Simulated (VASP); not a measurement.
## Zn: relaxation of cell and atoms with r2SCAN

Zn:

```xyz
2
Lattice="2.6700 0.0000 0.0000 -1.3350 2.3123 0.0000 0.0000 0.0000 4.9660" Properties=species:S:1:pos:R:3 pbc="T T T"
Zn    0.0000    1.5415    1.2415
Zn    1.3350    0.7708    3.7245
```

- Program: VASP 6.6.1
- Task: relaxation of cell and atoms
- Functional: r2SCAN
- Potentials or basis: VASP PAW PBE potentials, release 64 (Zn)
- Cutoff: 600 eV
- k mesh: 11 × 11 × 5
- Occupations: gaussian, width 0.05 eV
- Spin: no spin polarisation
- Dipole correction: no
- Further INCAR settings: ALGO = Normal; EDIFF = 1e-07; IBRION = 2; EDIFFG = -0.02; NSW = 80; ISIF = 3

```json
{
  "Relaxed volume": "14.17 Å³/atom",
  "Relaxed cell": "a = 2.700 Å, b = 2.700 Å, c = 4.490 Å, α = 90.00°, β = 90.00°, γ = 120.00°",
  "Space group after relaxing (to 0.1 Å)": "P6_3/mmc (No. 194)",
  "Energy gained by relaxing": "30.9 meV/atom",
  "Ionic steps": "13",
  "Pressure after relaxing": "0.0 GPa",
  "Band gap on the k mesh": "zero (bands 12 and 13 overlap by 3.06 eV)"
}
```

Stress tensor (GPa, compression positive):
```
 0.06  0.00  0.00
 0.00  0.06  0.00
 0.00  0.00 -0.05
```

The path:
```tsv
step	energy change (eV)	largest force (eV/Å)	pressure (GPa)	volume (Å³)
1	0.0000	0.0000	-4.46	30.66
2	-0.0313	0.0000	0.11	28.80
3	-0.0313	0.0000	0.20	28.77
4	-0.0354	0.0000	-0.04	28.74
5	-0.0545	0.0000	-0.45	28.64
6	-0.0600	0.0000	0.14	28.37
7	-0.0600	0.0000	-0.53	28.49
8	-0.0604	0.0000	-0.44	28.47
9	-0.0617	0.0000	-0.21	28.42
10	-0.0616	0.0000	-0.26	28.43
11	-0.0617	0.0000	0.57	28.19
12	-0.0618	0.0000	0.24	28.28
13	-0.0618	0.0000	0.02	28.35
```

Final structure:
```cif
data_structure
_symmetry_space_group_name_H-M 'P 1'
_symmetry_Int_Tables_number 1
_cell_length_a 2.7001
_cell_length_b 2.7001
_cell_length_c 4.4899
_cell_angle_alpha 90.000
_cell_angle_beta 90.000
_cell_angle_gamma 120.000
_cell_volume 28.35
loop_
_atom_site_label
_atom_site_type_symbol
_atom_site_fract_x
_atom_site_fract_y
_atom_site_fract_z
_atom_site_occupancy
Zn1 Zn 0.33333 0.66667 0.25000 1
Zn2 Zn 0.66667 0.33333 0.75000 1
```

Levels at points of the mesh, in eV from the Fermi level:
| k point | band 10 | band 11 | band 12 | band 13 | band 14 | band 15 |
| --- | --- | --- | --- | --- | --- | --- |
| (0.00, 0.00, 0.00) | -7.80 | -7.80 | -3.90 | -1.88 | 16.67 | 16.67 |

Run time: 13 min on 1 thread of Intel(R) Xeon(R) Platinum 8488C (Sapphire Rapids), with other jobs on the host, peak memory 0.18 GiB.

Caveat: the PAW data sets were made with another functional, which shifts forces and pressure a little.
